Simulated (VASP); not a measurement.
# Te2Mo in VASP: relaxation of the atoms with PBE+D3(BJ)

Aim: the relaxation of the atoms of Te2Mo with PBE+D3(BJ).

Everything below comes from runs of VASP 6.6.1. Logs are shortened: lines on timing, memory, paths and dates and some standing lists are left out, and cuts for length are marked.

## Step 1: The cell of the first run

The cell holds a slab with vacuum, 6 atoms: a = 3.504 Å, b = 3.504 Å, c = 47.136 Å, α = 90.00°, β = 90.00°, γ = 120.00°.

## Step 2: Relaxation of the atoms, PBE+D3(BJ)

File INCAR:

```
SYSTEM = Te2Mo
PREC = Accurate ; ENCUT = 520
EDIFF = 1E-6 ; ISMEAR = 0
SIGMA = 0.02 ; LREAL = .False.
LASPH = .True. ; NELM = 100
ALGO = Normal ; ISIF = 2
LWAVE = .False. ; LCHARG = .False.
LDIPOL = .True. ; IDIPOL = 3
DIPOL = 0.5 0.5 0.500 ; GGA = PE
IVDW = 12 ; IBRION = 2
NSW = 70 ; EDIFFG = -0.01
KPAR = 4
```

File KPOINTS:

```
regular mesh
0
Gamma
  12 12 1
  0 0 0
```

File POSCAR:

```
Te2Mo
1.0
    3.5038922592      0.0000000000      0.0000000000
   -1.7519461296      3.0344597086      0.0000000000
    0.0000000000      0.0000000000     47.1356669931
Te Mo
4 2
Selective dynamics
Direct
    0.3333333333      0.6666666667      0.3878998201  F F T
    0.3333333333      0.6666666667      0.4649946610  T T T
    0.8333333333      0.6666666667      0.5350053390  F F T
    0.8333333333      0.6666666667      0.6121001799  T T T
    0.6666666667      0.3333333333      0.4264472406  T T T
    0.1666666667      0.3333333333      0.5735527594  T T T
```

Potentials or basis: VASP PAW PBE potentials, release 64 (Te, Mo_sv).

Run with:

```console
$ cat potpaw_PBE.64/Te/POTCAR potpaw_PBE.64/Mo_sv/POTCAR > POTCAR
$ mpirun -np 4 vasp_std > vasp.out
```

OUTCAR:

```text
SYSTEM = Te2Mo
   PREC = Accurate
   ENCUT = 520
   EDIFF = 1E-6
   ISMEAR = 0
   LREAL = .False.
   LASPH = .True.
   NELM = 100
   ISIF = 2
   GGA = PE
   IVDW = 12
   IBRION = 2
   NSW = 70
   EDIFFG = -0.01
 IVDW          = 12

 ion  position               nearest neighbor table
   1  0.333  0.667  0.388-   5 2.72   5 2.72   5 2.72   2 3.63
   2  0.333  0.667  0.465-   5 2.72   5 2.72   5 2.72   1 3.63
   3  0.833  0.667  0.535-   6 2.72   6 2.72   6 2.72   4 3.63
   4  0.833  0.667  0.612-   6 2.72   6 2.72   6 2.72   3 3.63
   5  0.667  0.333  0.426-   2 2.72   2 2.72   2 2.72   1 2.72   1 2.72   1 2.72
   6  0.167  0.333  0.574-   3 2.72   3 2.72   3 2.72   4 2.72   4 2.72   4 2.72

  LATTYP: Found a hexagonal cell.
 ALAT       =     3.5038922592
 C/A-ratio  =    13.4523733911

  Lattice vectors:

 A1 = (   3.5038922592,   0.0000000000,   0.0000000000)
 A2 = (  -1.7519461296,   3.0344597086,   0.0000000000)
 A3 = (   0.0000000000,   0.0000000000,  47.1356669931)

Analysis of symmetry for initial positions (statically):
=====================================================================
 Subroutine PRICEL returns:
 Original cell was already a primitive cell.

 Routine SETGRP: Setting up the symmetry group for a
 hexagonal supercell.

 Subroutine GETGRP returns: Found  4 space group operations
 (whereof  2 operations were pure point group operations)
 out of a pool of 24 trial point group operations.

The static configuration has the point symmetry C_1h.
 The point group associated with its full space group is C_2v.

Analysis of symmetry for dynamics (positions and initial velocities):
=====================================================================
 Subroutine PRICEL returns:
 Original cell was already a primitive cell.

 Routine SETGRP: Setting up the symmetry group for a
 hexagonal supercell.

 Subroutine GETGRP returns: Found  4 space group operations
 (whereof  2 operations were pure point group operations)
 out of a pool of 24 trial point group operations.

The dynamic configuration has the point symmetry C_1h.
 The point group associated with its full space group is C_2v.

Analysis of constrained symmetry for selective dynamics:
=====================================================================
 Subroutine PRICEL returns:
 Original cell was already a primitive cell.

 Routine SETGRP: Setting up the symmetry group for a
 hexagonal supercell.

 Subroutine GETGRP returns: Found  2 space group operations
 (whereof  2 operations were pure point group operations)
 out of a pool of 24 trial point group operations.

The constrained configuration has the point symmetry C_1h.

 Subroutine INISYM returns: Found  2 space group operations
 (whereof  2 operations are pure point group operations),
 and found     1 'primitive' translations

----------------------------------------------------------------------------------------

                                     Primitive cell

  volume of cell :     501.1662

  direct lattice vectors                    reciprocal lattice vectors
     3.503892259  0.000000000  0.000000000     0.285396903  0.164773979  0.000000000
    -1.751946130  3.034459709  0.000000000     0.000000000  0.329547958  0.000000000
     0.000000000  0.000000000 47.135666993     0.000000000  0.000000000  0.021215357

  length of vectors
     3.503892259  3.503892259 47.135666993     0.329547958  0.329547958  0.021215357

  position of ions in fractional coordinates (direct lattice)
     0.333333333  0.666666667  0.387899820
     0.333333333  0.666666667  0.464994661
     0.833333333  0.666666667  0.535005339
     0.833333333  0.666666667  0.612100180
     0.666666667  0.333333333  0.426447241
     0.166666667  0.333333333  0.573552759

  ion indices of the primitive-cell ions
   primitive index   ion index
                 1           1
                 2           2
                 3           3
                 4           4
                 5           5
                 6           6

----------------------------------------------------------------------------------------

 KPOINTS: regular mesh

Automatic generation of k-mesh.
 Grid dimensions read from file:
 generate k-points for:   12   12    1

 Generating k-lattice:

  Cartesian coordinates                     Fractional coordinates (reciprocal lattice)
     0.023783075  0.013731165  0.000000000     0.083333333 -0.000000000  0.000000000
     0.000000000  0.027462330  0.000000000     0.000000000  0.083333333  0.000000000
     0.000000000  0.000000000  0.021215357     0.000000000  0.000000000  1.000000000

  Length of vectors
     0.027462330  0.027462330  0.021215357

  Shift w.r.t. Gamma in fractional coordinates (k-lattice)
     0.000000000  0.000000000  0.000000000

 Subroutine IBZKPT returns following result:
 ===========================================

 Found     43 irreducible k-points:

 Following reciprocal coordinates:
            Coordinates               Weight
  0.000000  0.000000  0.000000      1.000000
  0.083333 -0.000000  0.000000      4.000000
  0.000000  0.083333  0.000000      2.000000
  0.166667 -0.000000  0.000000      4.000000
  0.000000  0.166667  0.000000      2.000000
  0.250000  0.000000  0.000000      4.000000
[... 16 lines left out ...]
 -0.083333  0.416667  0.000000      4.000000
 -0.416667  0.333333  0.000000      4.000000
 [... further k-points ...]
   k-points           NKPTS =     43   k-points in BZ     NKDIM =     43   number of bands    NBANDS=     31
   number of dos      NEDOS =    301   number of ions     NIONS =      6
   total plane-waves  NPLWV = 282240
   dimension x,y,z NGX =    28 NGY =   28 NGZ =  360
   dimension x,y,z NGXF=    56 NGYF=   56 NGZF=  720
   ions per type =               4   2
   NGX,Y,Z   is equivalent  to a cutoff of  13.28, 13.28, 12.70 a.u.
   NGXF,Y,Z  is equivalent  to a cutoff of  26.57, 26.57, 25.39 a.u.
 SYSTEM =  Te2Mo
   PREC   = accura    normal or accurate (medium, high low for compatibility)
   ISTART =      0    job   : 0-new  1-cont  2-samecut
   ICHARG =      2    charge: 1-file 2-atom 10-const
   ISPIN  =      1    spin polarized calculation?
   LNONCOLLINEAR =      F non collinear calculations
   LSORBIT =      F    spin-orbit coupling
   LASPH  =      T    aspherical Exc in radial PAW
   ENCUT  =  520.0 eV  38.22 Ry    6.18 a.u.   6.51  6.51 87.64*2*pi/ulx,y,z
   NELM   =    100;   NELMIN=  2; NELMDL= -5     # of ELM steps
   EDIFF  = 0.1E-05   stopping-criterion for ELM
   LREAL  =      F    real-space projection
   EDIFFG = -.1E-01   stopping-criterion for IOM
   NSW    =     70    number of steps for IOM
   IBRION =      2    ionic relax: 0-MD 1-quasi-New 2-CG
   NFREE  =      1    steps in history (QN), initial steepest desc. (CG)
   ISIF   =      2    stress and relaxation
   ISYM   =      2    0-nonsym 1-usesym 2-fastsym
   POTIM  = 0.5000    time-step for ionic-motion
   TEBEG  =    0.0;   TEEND  =   0.0 temperature during run
   PSTRESS=    0.0 pullay stress
   NELECT =      52.0000    total number of electrons
   NUPDOWN=      -1.0000    fix difference up-down
   EMIN   =  10.00;   EMAX   =-10.00  energy-range for DOS
   EFERMI =   0.00;   METHOD = LEGACY
   ISMEAR =     0;   SIGMA  =   0.02  broadening in eV -4-tet -1-fermi 0-gaus
   EFERMI_NEDOS =   21; number of points for ismear=-14 and -15
   IALGO  =     38    algorithm
   IMIX   =      4    mixing-type and parameters
     AMIX     =   0.40;   BMIX     =  1.00
     AMIX_MAG =   1.60;   BMIX_MAG =  1.00
  volume/ion in A,a.u.               =      83.53       563.67
  Fermi-wavevector in a.u.,A,eV,Ry     =   0.769276  1.453720  8.051725  0.591785
  Thomas-Fermi vector in A             =   1.870230
   LORBIT       =      0    0 simple, 1 ext, 2 COOP (PROOUT), +10 PAW based schemes
   GGA     = PE    functional components
   LHFCALC =     F    Hartree Fock is set to
   AEXX    =    0.0000 exact exchange contribution
   IVDW    =    12    specifies the selected vdW correction
   LEPSILON=     F    determine dielectric tensor
   LRPA    =     F    only Hartree local field effects (RPA)
 conjugate gradient relaxation of ions
 non-spin polarized calculation
 Gauss-broadening in eV      SIGMA  =   0.02
  energy-cutoff  :      520.00
  volume of cell :      501.17
 maximum number of plane-waves:     13687
 NGX is ok and might be reduce to    28

--------------------------------------- Ionic step        1  -------------------------------------------

 number of electron      52.0000000 magnetization

 Free energy of the ion-electron system (eV)
  ---------------------------------------------------
  ext. energy  EPLUGINS =         0.00000000
  ---------------------------------------------------
  free energy    TOTEN  =       -35.93335001 eV

  energy without entropy =      -35.93335001  energy(sigma->0) =      -35.93335001

------------------------ aborting loop because EDIFF is reached ----------------------------------------

 Edisp (eV)   -2.82246

 E8    (eV) :    -1.3376

  FORCE on cell =-STRESS in cart. coord.  units (eV):
  Direction    XX          YY          ZZ          XY          YZ          ZX
  --------------------------------------------------------------------------------------
  -------------------------------------------------------------------------------------
  Total       0.24190    -0.30207     0.10973     0.00000     0.00000     0.00000
  in kB       0.77333    -0.96568     0.35078     0.00000     0.00000     0.00000
  external pressure =        0.05 kB  Pullay stress =        0.00 kB
[... 21 lines left out ...]
  FREE ENERGIE OF THE ION-ELECTRON SYSTEM (eV)
  ---------------------------------------------------
  free  energy   TOTEN  =       -38.7558110216 eV

  energy  without entropy=      -38.7558110216  energy(sigma->0) =      -38.75581102

 dipolmoment           0.000000      0.000000     -0.000000 electrons x Angstroem

--------------------------------------- Ionic step        2  -------------------------------------------

 number of electron      52.0000000 magnetization

------------------------ aborting loop because EDIFF is reached ----------------------------------------

 Edisp (eV)   -2.82252

 E8    (eV) :    -1.3377
[... 73 lines left out ...]
  FREE ENERGIE OF THE ION-ELECTRON SYSTEM (eV)
  ---------------------------------------------------
  free  energy   TOTEN  =       -38.7561142284 eV

  energy  without entropy=      -38.7561142284  energy(sigma->0) =      -38.75611423

[... ionic steps 4 to 13 ...]

--------------------------------------- Ionic step       14  -------------------------------------------

 number of electron      52.0000000 magnetization

------------------------ aborting loop because EDIFF is reached ----------------------------------------

 Edisp (eV)   -2.80330

 E8    (eV) :    -1.3286
[... 77 lines left out ...]
  energy  without entropy=      -38.7581838758  energy(sigma->0) =      -38.75818388

--------------------------------------- Ionic step       16  -------------------------------------------

 number of electron      52.0000000 magnetization

 dipolmoment           0.000000      0.000000      0.000025 electrons x Angstroem

 Free energy of the ion-electron system (eV)
  ---------------------------------------------------
  ext. energy  EPLUGINS =         0.00000000
  ---------------------------------------------------
  free energy    TOTEN  =       -35.95502761 eV

  energy without entropy =      -35.95502761  energy(sigma->0) =      -35.95502761

 E-fermi :  -0.8568     XC(G=0):  -3.3688

 val. band max:       -0.9434148056   @ k =   0.0000   0.0833   0.0000
 cond. band min:       0.0718798637   @ k =   0.2500   0.1667   0.0000
 fundamental gap:      1.0152946693
 Fermi energy:        -0.8568290631

 k-point     1 :       0.0000    0.0000    0.0000
  band No.  band energies     occupation
      1     -61.6521      2.00000
      2     -61.6517      2.00000
      3     -35.8299      2.00000
      4     -35.8296      2.00000
      5     -35.6860      2.00000
      6     -35.6854      2.00000
[... 805 lines left out ...]
     30       0.7644      0.00000
     31       1.6475      0.00000

 [... further k-points ...]

------------------------ aborting loop because EDIFF is reached ----------------------------------------

 vacuum level on the upper side and lower side of the slab       (xc-potential included)        -0.060        -0.060

 Edisp (eV)   -2.80320

 E8    (eV) :    -1.3286

  FORCE on cell =-STRESS in cart. coord.  units (eV):
  Direction    XX          YY          ZZ          XY          YZ          ZX
  --------------------------------------------------------------------------------------
  -------------------------------------------------------------------------------------
  Total       0.15409    -0.28916    -0.03959     0.00000    -0.01160     0.00000
  in kB       0.49261    -0.92442    -0.12657     0.00000    -0.03707     0.00000
  external pressure =       -0.19 kB  Pullay stress =        0.00 kB
[... 21 lines left out ...]
  FREE ENERGIE OF THE ION-ELECTRON SYSTEM (eV)
  ---------------------------------------------------
  free  energy   TOTEN  =       -38.7582276129 eV

  energy  without entropy=      -38.7582276129  energy(sigma->0) =      -38.75822761

 reached required accuracy - stopping structural energy minimisation

 vacuum level on the upper side and lower side of the slab         3.779         3.779
```

Run time: 21 min. Hardware: 4 MPI ranks of AMD EPYC 9R45 (Zen 5), shared host; peak memory 1.1 GiB.

What came out:

```yaml
Free_energy: -38.7582 eV
Energy_gained_by_relaxing: 0.4 meV/atom
Ionic_steps: 16
Band_gap_on_the_k_mesh: 1.02 eV (least direct gap 1.16 eV)
Dispersion_energy_per_atom: -0.467 eV
```

Step by step:
| step | energy change (eV) | largest force on free atoms (eV/Å) | pressure (GPa) |
| --- | --- | --- | --- |
| 1 | 0.0000 | 0.0636 | 0.01 |
| 2 | -0.0003 | 0.0291 | 0.03 |
| 3 | -0.0003 | 0.0418 | 0.05 |
| 4 | -0.0004 | 0.0288 | 0.06 |
| 5 | -0.0005 | 0.0465 | 0.07 |
| 6 | -0.0006 | 0.0461 | 0.07 |
| 7 | -0.0008 | 0.0450 | 0.06 |
| 8 | -0.0013 | 0.0434 | 0.06 |
| 9 | -0.0019 | 0.0393 | 0.05 |
| 10 | -0.0019 | 0.0653 | 0.04 |
| 11 | -0.0021 | 0.0465 | 0.04 |
| 12 | -0.0023 | 0.0175 | -0.01 |
| 13 | -0.0023 | 0.0174 | -0.01 |
| 14 | -0.0024 | 0.0181 | -0.02 |
| 15 | -0.0024 | 0.0150 | -0.02 |
| 16 | -0.0024 | 0.0094 | -0.02 |

Final structure:
```
CELL_PARAMETERS angstrom
3.50389 0.00000 0.00000
-1.75195 3.03446 0.00000
0.00000 0.00000 47.13567
ATOMIC_POSITIONS crystal
Te 0.33333 0.66667 0.38698
Te 0.33418 0.66836 0.46406
Te 0.83333 0.66667 0.53594
Te 0.83261 0.66523 0.61302
Mo 0.66717 0.33434 0.42553
Mo 0.16626 0.33252 0.57447
```

Caveat: spin-orbit coupling is left out, which moves the levels of the heavy elements.
